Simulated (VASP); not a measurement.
# HfO2 (P4_2/nmc) in VASP: vibrations by perturbation theory with PBE

Aim: the vibrations by perturbation theory of HfO2 with PBE.

All numbers are computed with VASP 6.6.1; they aren't measurements. Logs are shortened: lines on timing, memory, paths and dates and some standing lists are left out, and cuts for length are marked.

**1. The cell of the first run**

It takes space group P4_2/nmc (No. 137, tetragonal). Conventional cell: a = 3.580 Å, b = 3.580 Å, c = 5.191 Å, α = 90.00°, β = 90.00°, γ = 90.00°. Within 2.7 Å of Hf (site symmetry -4m2) lie 8 O at 2.07 to 2.38 Å. Within 2.7 Å of O (site symmetry 2mm) lie 4 Hf at 2.07 to 2.38 Å and 6 O at 2.59 to 2.60 Å.

**2. Vibrations by perturbation theory, PBE**

The input, INCAR:

```
SYSTEM = HfO2
PREC = Accurate ; ENCUT = 520
EDIFF = 1E-8 ; ISMEAR = 0
SIGMA = 0.01 ; LREAL = .FALSE.
LASPH = .TRUE. ; NELM = 60
ALGO = Normal ; ISIF = 2
LWAVE = .FALSE. ; LCHARG = .FALSE.
GGA = PE ; IBRION = 8
NSW = 1 ; LEPSILON = .TRUE.
```

The input, KPOINTS:

```
Automatic mesh
0
G
  6 6 6
  0 0 0
```

The input, POSCAR:

```
HfO2
1.0
    3.5804709376      0.0000000000      0.0000000000
    0.0000000000      3.5804709376      0.0000000000
    0.0000000000      0.0000000000      5.1913086883
Hf O
2 4
Direct
    0.5000000000      0.5000000000      0.5000000000
    0.0000000000      0.0000000000      0.0000000000
    0.0000000000      0.5000000000      0.6992917068
    0.5000000000      0.0000000000      0.8007082932
    0.5000000000      0.0000000000      0.3007082932
    0.0000000000      0.5000000000      0.1992917068
```

Potentials or basis: VASP PAW PBE potentials, release 64 (Hf_pv, O).

On the command line:

```
cat potpaw_PBE.64/Hf_pv/POTCAR potpaw_PBE.64/O/POTCAR > POTCAR
mpirun -np 1 vasp_std > vasp.out
```

OUTCAR:

```text
SYSTEM = HfO2
   PREC = Accurate
   ENCUT = 520
   EDIFF = 1E-8
   ISMEAR = 0
   LREAL = .FALSE.
   LASPH = .TRUE.
   NELM = 60
   ISIF = 2
   GGA = PE
   IBRION = 8
   NSW = 1
   LEPSILON = .TRUE.

 ion  position               nearest neighbor table
   1  0.500  0.500  0.500-   3 2.07   5 2.07   5 2.07   3 2.07   4 2.38   4 2.38   6 2.38   6 2.38
                             2 3.63   2 3.63   2 3.63   2 3.63   2 3.63   2 3.63   2 3.63   2 3.63
   2  0.000  0.000  0.000-   4 2.07   6 2.07   6 2.07   4 2.07   3 2.38   5 2.38   3 2.38   5 2.38
                             1 3.63   1 3.63   1 3.63   1 3.63   1 3.63   1 3.63   1 3.63   1 3.63
   3  0.000  0.500  0.699-   1 2.07   1 2.07   2 2.38   2 2.38
   4  0.500  0.000  0.801-   2 2.07   2 2.07   1 2.38   1 2.38
   5  0.500  0.000  0.301-   1 2.07   1 2.07   2 2.38   2 2.38
   6  0.000  0.500  0.199-   2 2.07   2 2.07   1 2.38   1 2.38

  LATTYP: Found a simple tetragonal cell.
 ALAT       =     3.5804709376
 C/A-ratio  =     1.4498954966

  Lattice vectors:

 A1 = (   3.5804709376,   0.0000000000,   0.0000000000)
 A2 = (   0.0000000000,   3.5804709376,   0.0000000000)
 A3 = (   0.0000000000,   0.0000000000,   5.1913086883)

Analysis of symmetry for initial positions (statically):
=====================================================================
 Subroutine PRICEL returns:
 Original cell was already a primitive cell.

 Routine SETGRP: Setting up the symmetry group for a
 simple tetragonal supercell.

 Subroutine GETGRP returns: Found 16 space group operations
 (whereof  8 operations were pure point group operations)
 out of a pool of 16 trial point group operations.

The static configuration has the point symmetry D_2d.
 The point group associated with its full space group is D_4h.

Analysis of symmetry for dynamics (positions and initial velocities):
=====================================================================
 Subroutine PRICEL returns:
 Original cell was already a primitive cell.

 Routine SETGRP: Setting up the symmetry group for a
 simple tetragonal supercell.

 Subroutine GETGRP returns: Found 16 space group operations
 (whereof  8 operations were pure point group operations)
 out of a pool of 16 trial point group operations.

The dynamic configuration has the point symmetry D_2d.
 The point group associated with its full space group is D_4h.

 Subroutine INISYM returns: Found 16 space group operations
 (whereof  8 operations are pure point group operations),
 and found     1 'primitive' translations

----------------------------------------------------------------------------------------

[... 955 lines left out ...]
  x     0.00000     0.00000     0.00000     0.00000     0.00000     0.00000
  y     0.00000     0.00000    -0.00000     0.00000     0.00000     0.00000
  z     0.00000     0.00000     0.00000     0.00000     0.00000     0.00000

 PIEZOELECTRIC TENSOR (including local field effects)  for field in x, y, z        (C/m^2)
          XX          YY          ZZ          XY          YZ          ZX
  --------------------------------------------------------------------------------
  x     0.00000     0.00000     0.00000     0.00000     0.00000     0.00000
  y     0.00000     0.00000    -0.00000     0.00000     0.00000     0.00000
  z     0.00000     0.00000     0.00000     0.00000     0.00000     0.00000

 BORN EFFECTIVE CHARGES (including local field effects) (in |e|, cummulative output)
 ---------------------------------------------------------------------------------
 ion    1
    1     5.50873     0.00000     0.00000
    2     0.00000     5.50873     0.00000
    3     0.00000     0.00000     4.82113
 ion    2
    1     5.50873     0.00000     0.00000
    2     0.00000     5.50873     0.00000
    3     0.00000     0.00000     4.82113
 ion    3
    1    -3.41414     0.00000     0.00000
    2     0.00000    -2.09459     0.00000
    3     0.00000     0.00000    -2.41056
 ion    4
    1    -3.41414     0.00000     0.00000
    2     0.00000    -2.09459     0.00000
    3     0.00000     0.00000    -2.41056
 ion    5
    1    -2.09459     0.00000     0.00000
    2     0.00000    -3.41414     0.00000
    3     0.00000     0.00000    -2.41056
 ion    6
    1    -2.09459     0.00000     0.00000
    2     0.00000    -3.41414     0.00000
    3     0.00000     0.00000    -2.41056

 INTERNAL STRAIN TENSOR FOR ION    6 for displacements in x,y,z  (eV/Angst):
          X           Y           Z          XY          YZ          ZX
  --------------------------------------------------------------------------------
  x     0.00000     0.00000     0.00000     0.00000     0.00000     3.00777
  y     0.00000     0.00000     0.00000     0.00000    -9.62840     0.00000
  z     4.11355   -11.08587    -8.84928     0.00000     0.00000     0.00000

 SECOND DERIVATIVES (NOT SYMMETRIZED)
 ------------------------------------
               1X          1Y          1Z          2X          2Y          2Z          3X          3Y          3Z          4X          4Y          4Z          5X          5Y          5Z          6X          6Y          6Z
  1X    -9.713934    0.000000    0.000000    0.486513    0.000000    0.000000    9.113190    0.000000    0.000000    0.837900    0.000000    0.000000    1.411781    0.000000    0.000000   -2.135450    0.000000    0.000000
  1Y     0.000000   -9.713934    0.000000    0.000000    0.486513    0.000000    0.000000    1.411781    0.000000    0.000000   -2.135450    0.000000    0.000000    9.113190    0.000000    0.000000    0.837900    0.000000
  1Z     0.000000    0.000000  -24.274439    0.000000    0.000000   14.753744    0.000000    0.000000    6.294453    0.000000    0.000000   -1.534105    0.000000    0.000000    6.294453    0.000000    0.000000   -1.534105
  2X     0.486513    0.000000    0.000000   -9.713934    0.000000    0.000000    0.837900    0.000000    0.000000    9.113190    0.000000    0.000000   -2.135450    0.000000    0.000000    1.411781    0.000000    0.000000
  2Y     0.000000    0.486513    0.000000    0.000000   -9.713934    0.000000    0.000000   -2.135450    0.000000    0.000000    1.411781    0.000000    0.000000    0.837900    0.000000    0.000000    9.113190    0.000000
  2Z     0.000000    0.000000   14.753744    0.000000    0.000000  -24.274439    0.000000    0.000000   -1.534105    0.000000    0.000000    6.294453    0.000000    0.000000   -1.534105    0.000000    0.000000    6.294453
  3X     9.116603    0.000000    0.000000    0.840823    0.000000    0.000000  -18.249404    0.000000    0.000000    7.192047    0.000000    0.000000    0.326801    0.000000    0.000000    0.773129    0.000000    0.000000
  3Y     0.000000    1.416040    0.000000    0.000000   -2.135651    0.000000    0.000000   -5.912528    0.000000    0.000000    5.529353    0.000000    0.000000    0.326224    0.000000    0.000000    0.776563    0.000000
  3Z     0.000000    0.000000    6.292608    0.000000    0.000000   -1.528772    0.000000    0.000000  -13.612900    0.000000    0.000000   -1.186507    0.000000    0.000000    1.356037    0.000000    0.000000    8.679534
  4X     0.840823    0.000000    0.000000    9.116603    0.000000    0.000000    7.192047    0.000000    0.000000  -18.249404    0.000000    0.000000    0.773129    0.000000    0.000000    0.326801    0.000000    0.000000
  4Y     0.000000   -2.135651    0.000000    0.000000    1.416040    0.000000    0.000000    5.529353    0.000000    0.000000   -5.912528    0.000000    0.000000    0.776563    0.000000    0.000000    0.326224    0.000000
  4Z     0.000000    0.000000   -1.528772    0.000000    0.000000    6.292608    0.000000    0.000000   -1.186507    0.000000    0.000000  -13.612900    0.000000    0.000000    8.679534    0.000000    0.000000    1.356037
  5X     1.416040    0.000000    0.000000   -2.135651    0.000000    0.000000    0.326224    0.000000    0.000000    0.776563    0.000000    0.000000   -5.912528    0.000000    0.000000    5.529353    0.000000    0.000000
  5Y     0.000000    9.116603    0.000000    0.000000    0.840823    0.000000    0.000000    0.326801    0.000000    0.000000    0.773129    0.000000    0.000000  -18.249404    0.000000    0.000000    7.192047    0.000000
  5Z     0.000000    0.000000    6.292608    0.000000    0.000000   -1.528772    0.000000    0.000000    1.356037    0.000000    0.000000    8.679534    0.000000    0.000000  -13.612900    0.000000    0.000000   -1.186507
  6X    -2.135651    0.000000    0.000000    1.416040    0.000000    0.000000    0.776563    0.000000    0.000000    0.326224    0.000000    0.000000    5.529353    0.000000    0.000000   -5.912528    0.000000    0.000000
  6Y     0.000000    0.840823    0.000000    0.000000    9.116603    0.000000    0.000000    0.773129    0.000000    0.000000    0.326801    0.000000    0.000000    7.192047    0.000000    0.000000  -18.249404    0.000000
  6Z     0.000000    0.000000   -1.528772    0.000000    0.000000    6.292608    0.000000    0.000000    8.679534    0.000000    0.000000    1.356037    0.000000    0.000000   -1.186507    0.000000    0.000000  -13.612900

 Eigenvectors and eigenvalues of the dynamical matrix
 ----------------------------------------------------

   1 f  =   19.817426 THz   124.516560 2PiTHz  661.038180 cm-1    81.958252 meV
             X         Y         Z           dx          dy          dz
      1.790235  1.790235  2.595654     0.070665   -0.010326    0.000000
      0.000000  0.000000  0.000000    -0.070665    0.010326   -0.000000
      0.000000  1.790235  3.630239    -0.695570    0.003963   -0.000000
      1.790235  0.000000  4.156724     0.695570   -0.003963    0.000000
      1.790235  0.000000  1.561070    -0.027118    0.101645    0.000000
      0.000000  1.790235  1.034585     0.027118   -0.101645    0.000000
[... 145 lines left out ...]
  18 f/i=    0.007510 THz     0.047189 2PiTHz    0.250516 cm-1     0.031060 meV
             X         Y         Z           dx          dy          dz
      1.790235  1.790235  2.595654    -0.494027    0.425292    0.000000
      0.000000  0.000000  0.000000    -0.494027    0.425292    0.000000
      0.000000  1.790235  3.630239    -0.147693    0.125640    0.000000
      1.790235  0.000000  4.156724    -0.147693    0.125640    0.000000
      1.790235  0.000000  1.561070    -0.145946    0.127144    0.000000
      0.000000  1.790235  1.034585    -0.145946    0.127144    0.000000

--------------------------------------------------------------------------------------------------------

 MACROSCOPIC STATIC DIELECTRIC TENSOR IONIC CONTRIBUTION
 ------------------------------------------------------
         124.806010    -0.000000     0.000000
          -0.000000   124.806010     0.000000
           0.000000     0.000000    13.272764
 ------------------------------------------------------

 ELASTIC MODULI CONTR FROM IONIC RELAXATION (kBar)
 Direction    XX          YY          ZZ          XY          YZ          ZX
 --------------------------------------------------------------------------------
 XX        -761.9608    303.2678   -582.1735      0.0000      0.0000      0.0000
 YY         303.2678   -761.9608   -582.1735      0.0000      0.0000     -0.0000
 ZZ        -582.1735   -582.1735  -1477.7900      0.0000      0.0000     -0.0000
 XY           0.0000      0.0000      0.0000      0.0000      0.0000      0.0000
 YZ           0.0000      0.0000      0.0000      0.0000   -680.0844      0.0000
 ZX           0.0000     -0.0000     -0.0000      0.0000      0.0000   -700.6046
 --------------------------------------------------------------------------------

 PIEZOELECTRIC TENSOR IONIC CONTR  for field in x, y, z        (C/m^2)
          XX          YY          ZZ          XY          YZ          ZX
  --------------------------------------------------------------------------------
  x     0.00000    -0.00000     0.00000     0.00000     0.00000    -0.00000
  y     0.00000     0.00000     0.00000     0.00000     0.00000    -0.00000
  z     0.00000    -0.00000     0.00000     0.00000     0.00000    -0.00000
```

It took 16 min on 1 thread of AMD EPYC 9R45 (Zen 5), shared host; peak memory 0.59 GiB.

Results:

| Quantity | Value |
| --- | --- |
| Electronic dielectric tensor (diagonal) | 5.21, 5.21, 4.72 |
| Born charges (mean of the diagonal) | Hf +5.28; O -2.64 e |
| Highest phonon frequency at Γ, LO-TO splitting left out | 661 cm⁻¹ |

Phonon frequencies in cm⁻¹ (negative: imaginary):
```
              q point                                                    frequencies
(0.000, 0.000, 0.000)  0 0 0 71 71 99 99 220 294 309 442 442 451 451 589 650 661 661
```

Electronic dielectric tensor:
```
5.21 0.00 0.00
0.00 5.21 0.00
0.00 0.00 4.72
```

Born effective charge tensors (e):
atom 1, Hf
```
5.51 0.00 0.00
0.00 5.51 0.00
0.00 0.00 4.82
```
atom 2, Hf
```
5.51 0.00 0.00
0.00 5.51 0.00
0.00 0.00 4.82
```
atom 3, O
```
-3.41  0.00  0.00
 0.00 -2.09  0.00
 0.00  0.00 -2.41
```
atom 4, O
```
-3.41  0.00  0.00
 0.00 -2.09  0.00
 0.00  0.00 -2.41
```
atom 5, O
```
-2.09  0.00  0.00
 0.00 -3.41  0.00
 0.00  0.00 -2.41
```
atom 6, O
```
-2.09  0.00  0.00
 0.00 -3.41  0.00
 0.00  0.00 -2.41
```

Caveat: the cell stands under pressure or tension, which shifts response properties; spin-orbit coupling is left out, which moves the levels of the heavy elements.
